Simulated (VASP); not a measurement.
# B32As31 (a cell with a defect) in VASP: single point with PBEsol

Aim: the single point of B32As31 (a cell with a defect) with PBEsol.

All numbers are computed with VASP 6.6.1; they aren't measurements. Logs are shortened: lines on timing, memory, paths and dates and some standing lists are left out, and cuts for length are marked.

## Step 1: The cell of the first run

The cell holds a defect, 63 atoms: a = 9.536 Å, b = 9.536 Å, c = 9.536 Å, α = 90.00°, β = 90.00°, γ = 90.00°.

## Step 2: Single point, PBEsol, collinear spin

Contents of INCAR:

```
ALGO = Normal ; EDIFF = 1E-6
ENCUT = 420 ; GGA = PS
GGA_COMPAT = F ; ISIF = 2
ISMEAR = -1 ; ISPIN = 2
ISYM = 0 ; LASPH = T
LCHARG = F ; LORBIT = 11
LREAL = Auto ; LWAVE = F
MAGMOM = 0 0 0 0 0 0 0 0.5 0 0 0 0 0 0 0 0.5 0 0 0 0 0 0 0 0.5 0 0 0 0 0 0 0 0.5 0 0 0 0 0 0 0 0 0 0 0 0 0 0 0 0 0 0 0 0 0 0 0 0 0 0 0 0 0 0 0 ; NBANDS = 166
NELECT = 248.0 ; NELM = 200
PREC = Accurate ; SIGMA = 0.05
```

Contents of KPOINTS:

```
Automatic mesh
0
Gamma
  1 1 1
  0.25 0.25 0.25
```

Contents of POSCAR:

```
B32As31
1.0
    9.5357640000      0.0000000000      0.0000000000
    0.0000000000      9.5357640000      0.0000000000
    0.0000000000      0.0000000000      9.5357640000
B As
32 31
Direct
    0.0004810000      0.0003190000      0.0005710000
    0.0005830000      0.0004390000      0.5006130000
    0.0005490000      0.5003390000      0.0006280000
    0.0005230000      0.5001010000      0.5003380000
    0.5005060000      0.0003970000      0.0006130000
    0.5001810000      0.0004650000      0.5002800000
    0.5003250000      0.5001800000      0.0004690000
    0.4914610000      0.4913330000      0.4915890000
    0.2501370000      0.2500340000      0.0007260000
    0.2508070000      0.2506720000      0.4998860000
    0.2511200000      0.7501620000      0.9999240000
    0.2492270000      0.7506470000      0.5005720000
    0.7502620000      0.2509080000      0.9999390000
    0.7508280000      0.2490880000      0.5005590000
    0.7505660000      0.7503630000      0.0009300000
    0.7565340000      0.7565860000      0.4927150000
    0.2501550000      0.0003990000      0.2501410000
    0.2508090000      0.0000030000      0.7502850000
    0.2511080000      0.4996510000      0.2511920000
    0.2492410000      0.5002150000      0.7509230000
    0.7503030000      0.0000280000      0.2509600000
    0.7506700000      0.0005720000      0.7508990000
    0.7507220000      0.5002390000      0.2493320000
    0.7563060000      0.4929490000      0.7561070000
    0.0005730000      0.2500380000      0.2501350000
    0.0000670000      0.2507100000      0.7502700000
    0.0000810000      0.7501870000      0.2510620000
    0.0007650000      0.7504150000      0.7508450000
    0.4998020000      0.2508660000      0.2510740000
    0.5003880000      0.2490940000      0.7509400000
    0.5004200000      0.7505700000      0.2493080000
    0.4930760000      0.7562500000      0.7560290000
    0.1250900000      0.1250940000      0.1248790000
    0.1250210000      0.1250810000      0.6248850000
    0.1249620000      0.6251230000      0.1245880000
    0.1246920000      0.6245560000      0.6241830000
    0.6251030000      0.1250440000      0.1246190000
    0.6244730000      0.1247100000      0.6241570000
    0.6245260000      0.6245930000      0.1244720000
    0.3749870000      0.3750820000      0.1243640000
    0.3756350000      0.3756990000      0.6264710000
    0.3750410000      0.8751400000      0.1243800000
    0.3761320000      0.8734240000      0.6231030000
    0.8751000000      0.3750630000      0.1243850000
    0.8734100000      0.3761230000      0.6230870000
    0.8747010000      0.8747520000      0.1246230000
    0.8739420000      0.8739580000      0.6254550000
    0.3749520000      0.1248630000      0.3746220000
    0.3748980000      0.1246760000      0.8749250000
    0.3758010000      0.6271470000      0.3755250000
    0.3763120000      0.6230380000      0.8729260000
    0.8751920000      0.1247080000      0.3746680000
    0.8748370000      0.1249390000      0.8745180000
    0.8732060000      0.6230580000      0.3760720000
    0.8737190000      0.6259430000      0.8735210000
    0.1247400000      0.3750490000      0.3746400000
    0.1246320000      0.3749670000      0.8749050000
    0.1246680000      0.8752060000      0.3747100000
    0.1248990000      0.8748400000      0.8744720000
    0.6269600000      0.3758180000      0.3754730000
    0.6231020000      0.3762340000      0.8730230000
    0.6231180000      0.8733350000      0.3759930000
    0.6258240000      0.8737750000      0.8735700000
```

Potentials or basis: VASP PAW PBE potentials, release 64 (B, As).

Started as:

```bash
cat potpaw_PBE.64/B/POTCAR potpaw_PBE.64/As/POTCAR > POTCAR
mpirun -np 1 vasp_std > vasp.out
```

OUTCAR:

```text
EDIFF = 1E-6
   ENCUT = 420
   GGA = PS
   ISIF = 2
   ISMEAR = -1
   ISPIN = 2
   ISYM = 0
   LASPH = T
   LORBIT = 11
   LREAL = Auto
   NELECT = 248.0
   NELM = 200
   PREC = Accurate

 ion  position               nearest neighbor table
   1  0.000  0.000  0.001-  33 2.06  46 2.07  59 2.07  53 2.07
   2  0.001  0.000  0.501-  34 2.06  58 2.07  52 2.07  47 2.08
   3  0.001  0.500  0.001-  35 2.05  44 2.06  57 2.07  55 2.09
   4  0.001  0.500  0.500-  36 2.05  45 2.06  54 2.06  56 2.06
   5  0.501  0.000  0.001-  37 2.05  42 2.06  49 2.07  63 2.09
   6  0.500  0.000  0.500-  38 2.05  43 2.06  62 2.06  48 2.07
   7  0.500  0.500  0.000-  39 2.05  61 2.06  40 2.06  51 2.06
   8  0.491  0.491  0.492-  41 2.02  60 2.03  50 2.03
   9  0.250  0.250  0.001-  40 2.06  33 2.06  49 2.07  57 2.07
  10  0.251  0.251  0.500-  48 2.07  56 2.07  34 2.07  41 2.07
  11  0.251  0.750  1.000-  42 2.06  35 2.07  59 2.07  51 2.09
  12  0.249  0.751  0.501-  43 2.05  36 2.06  58 2.06  50 2.07
  13  0.750  0.251  1.000-  44 2.06  37 2.07  53 2.07  61 2.09
  14  0.751  0.249  0.501-  45 2.05  38 2.06  52 2.06  60 2.07
  15  0.751  0.750  0.001-  46 2.05  55 2.06  39 2.07  63 2.07
  16  0.757  0.757  0.493-  54 2.02  62 2.02  47 2.03
  17  0.250  0.000  0.250-  48 2.06  33 2.06  58 2.07  42 2.07
[... 44 lines left out ...]
  62  0.623  0.873  0.376-  16 2.02  31 2.05   6 2.06  21 2.09
  63  0.626  0.874  0.874-  32 2.03  22 2.06  15 2.07   5 2.09

IMPORTANT INFORMATION: All symmetrisations will be switched off!
NOSYMM: (Re-)initialisation of all symmetry stuff for point group C_1.

----------------------------------------------------------------------------------------

                                     Primitive cell

  volume of cell :     867.0946

  direct lattice vectors                    reciprocal lattice vectors
     9.535764000  0.000000000  0.000000000     0.104868367  0.000000000  0.000000000
     0.000000000  9.535764000  0.000000000     0.000000000  0.104868367  0.000000000
     0.000000000  0.000000000  9.535764000     0.000000000  0.000000000  0.104868367

  length of vectors
     9.535764000  9.535764000  9.535764000     0.104868367  0.104868367  0.104868367

  position of ions in fractional coordinates (direct lattice)
     0.000481000  0.000319000  0.000571000
     0.000583000  0.000439000  0.500613000
     0.000549000  0.500339000  0.000628000
     0.000523000  0.500101000  0.500338000
     0.500506000  0.000397000  0.000613000
     0.500181000  0.000465000  0.500280000
[... 55 lines left out ...]
     0.623118000  0.873335000  0.375993000
     0.625824000  0.873775000  0.873570000

[... 159 lines left out ...]
  ext. energy  EPLUGINS =         0.00000000
  ---------------------------------------------------
  free energy    TOTEN  =      -396.56947836 eV

  energy without entropy =     -396.42450601  energy(sigma->0) =     -396.49699218

 E-fermi :   5.2136     XC(G=0): -10.6091

 val. band max:        5.1660595669   @ k =  -0.2500  -0.2500   0.2500
 cond. band min:       5.2175510755   @ k =   0.2500   0.2500   0.2500
 fundamental gap:      0.0514915085
 Fermi energy:         5.2136194562

 spin component 1

 k-point     1 :       0.2500    0.2500    0.2500
  band No.  band energies     occupation
      1      -9.3021      1.00000
      2      -8.6771      1.00000
      3      -8.6742      1.00000
      4      -8.5498      1.00000
      5      -8.0417      1.00000
      6      -8.0393      1.00000
[... 545 lines left out ...]
    135       8.6406      0.00000
    136       8.6534      0.00000
 Fermi energy:         5.2136194562

 spin component 2

 k-point     1 :       0.2500    0.2500    0.2500
  band No.  band energies     occupation
      1      -9.3021      1.00000
      2      -8.6771      1.00000
      3      -8.6742      1.00000
      4      -8.5498      1.00000
      5      -8.0417      1.00000
      6      -8.0393      1.00000
[... 545 lines left out ...]
    135       8.6406      0.00000
    136       8.6534      0.00000
 [bands above 136 left out]

------------------------ aborting loop because EDIFF is reached ----------------------------------------

  FORCE on cell =-STRESS in cart. coord.  units (eV):
  Direction    XX          YY          ZZ          XY          YZ          ZX
  --------------------------------------------------------------------------------------
  -------------------------------------------------------------------------------------
  Total      -28.3442117    -28.3669961    -28.2742869      2.7766775      1.6949320      1.1522553
  in kB      -52.3731244    -52.4152244    -52.2439205      5.1306164      3.1318170      2.1290841
  external PRESSURE =     -52.3440898 kB  Pullay stress =       0.0000000 kB

 VOLUME and BASIS-vectors are now :
 -----------------------------------------------------------------------------
  energy-cutoff  :      420.00
  volume of cell :      867.09
      direct lattice vectors                 reciprocal lattice vectors
     9.535764000  0.000000000  0.000000000     0.104868367  0.000000000  0.000000000
     0.000000000  9.535764000  0.000000000     0.000000000  0.104868367  0.000000000
     0.000000000  0.000000000  9.535764000     0.000000000  0.000000000  0.104868367

 POSITION                                       TOTAL-FORCE (eV/Angst)
 -----------------------------------------------------------------------------------
      0.00459      0.00304      0.00544        -0.011906     -0.002242     -0.031899
      0.00556      0.00419      4.77373        -0.062263     -0.052140     -0.110199
      0.00524      4.77111      0.00599        -0.079295     -0.056036     -0.099035
      0.00499      4.76885      4.77111         0.001241     -0.039354     -0.049101
      4.77271      0.00379      0.00585        -0.074328     -0.062652     -0.092371
      4.76961      0.00443      4.77055        -0.043194      0.004991     -0.050037
[... 55 lines left out ...]
      5.94191      8.32792      3.58538        -0.006818      0.058966     -0.015503
      5.96771      8.33211      8.33016         0.107995     -0.041309     -0.012265
 -----------------------------------------------------------------------------------
    total drift:                                0.010958     -0.003501      0.048012

  FREE ENERGIE OF THE ION-ELECTRON SYSTEM (eV)
  ---------------------------------------------------
  free  energy   TOTEN  =      -396.5694783603 eV

  energy  without entropy=     -396.4245060069  energy(sigma->0) =     -396.49699218

 total charge

# of ion       s       p       d       tot
------------------------------------------
    1        0.655   1.152   0.000   1.807
    2        0.658   1.147   0.000   1.805
    3        0.658   1.147   0.000   1.805
    4        0.657   1.163   0.000   1.820
    5        0.658   1.147   0.000   1.805
    6        0.657   1.162   0.000   1.820
[... 55 lines left out ...]
   62        1.174   1.649   0.089   2.912
   63        1.175   1.641   0.087   2.903
--------------------------------------------------
tot         57.530  87.407   2.692 147.628

 magnetization (x)

# of ion       s       p       d       tot
------------------------------------------
    1        0.000  -0.000   0.000  -0.000
    2       -0.000  -0.000   0.000  -0.000
    3       -0.000  -0.000   0.000  -0.000
    4        0.000   0.000   0.000   0.000
    5       -0.000  -0.000   0.000  -0.000
    6        0.000   0.000   0.000   0.000
[... 55 lines left out ...]
   62       -0.000   0.000  -0.000   0.000
   63       -0.000   0.000  -0.000   0.000
--------------------------------------------------
tot         -0.000  -0.000   0.000  -0.000
```

It took 60 min on 1 thread of Intel Xeon 8259CL, shared host; peak memory 1.1 GiB.

Results:

| Property | Result |
| --- | --- |
| Free energy | -396.5695 eV |
| Largest force | 0.169 eV/Å |
| Net moment | 0.00 μB per cell |
| Valence electrons inside the program's atomic spheres | B 1.81, 1.80, 1.82, 1.72 (each value once); As 2.91, 2.90 (each value once) |

Forces in eV/Å, atoms in the order of the input:
```
B   -0.012 -0.002 -0.032
B   -0.062 -0.052 -0.110
B   -0.079 -0.056 -0.099
B    0.001 -0.039 -0.049
B   -0.074 -0.063 -0.092
B   -0.043  0.005 -0.050
B   -0.038 -0.035 -0.008
B    0.024  0.050 -0.027
B   -0.028 -0.018 -0.070
B   -0.077 -0.062 -0.024
B   -0.047  0.015 -0.051
B   -0.017 -0.039 -0.084
B    0.014 -0.034 -0.047
B   -0.059 -0.004 -0.088
B   -0.073 -0.054 -0.061
B    0.061  0.056  0.049
B   -0.024 -0.025 -0.045
B   -0.027 -0.037  0.002
B   -0.099  0.042 -0.130
B   -0.018 -0.059 -0.094
B    0.006 -0.046 -0.053
B   -0.075 -0.015 -0.117
B   -0.053 -0.051 -0.044
B    0.065  0.056  0.073
B   -0.039 -0.014 -0.046
B   -0.037 -0.021  0.005
B   -0.051  0.010 -0.059
B   -0.030 -0.054 -0.115
B    0.019 -0.075 -0.122
B   -0.070 -0.006 -0.096
B   -0.059 -0.036 -0.042
B    0.051  0.064  0.075
As  -0.005 -0.015  0.020
As   0.050  0.043  0.046
As   0.083  0.012  0.104
As   0.015  0.072  0.113
As   0.023  0.064  0.090
As   0.089  0.002  0.119
As   0.075  0.061  0.036
As   0.030  0.014  0.085
As   0.042  0.025  0.087
As   0.014  0.001  0.057
As  -0.015  0.050 -0.021
As   0.011  0.001  0.058
As   0.050 -0.017 -0.017
As   0.050  0.039  0.079
As  -0.036 -0.046  0.157
As   0.020  0.027  0.056
As   0.019  0.035  0.031
As   0.046  0.000  0.074
As  -0.016  0.009  0.064
As   0.004  0.034  0.049
As   0.038  0.042  0.069
As   0.065  0.002 -0.015
As  -0.026  0.080 -0.006
As   0.048  0.007  0.058
As   0.044  0.003  0.032
As   0.042 -0.005  0.047
As   0.053  0.029  0.070
As   0.032  0.029  0.076
As   0.003 -0.018  0.058
As  -0.007  0.059 -0.016
As   0.108 -0.041 -0.012
```

Caveat: the cell carries a net charge on a neutralising background, which shifts energy and pressure; the cell is charged against a uniform background, so pressure and absolute levels hang on convention; the PAW data sets were made with another functional, which shifts forces and pressure a little.
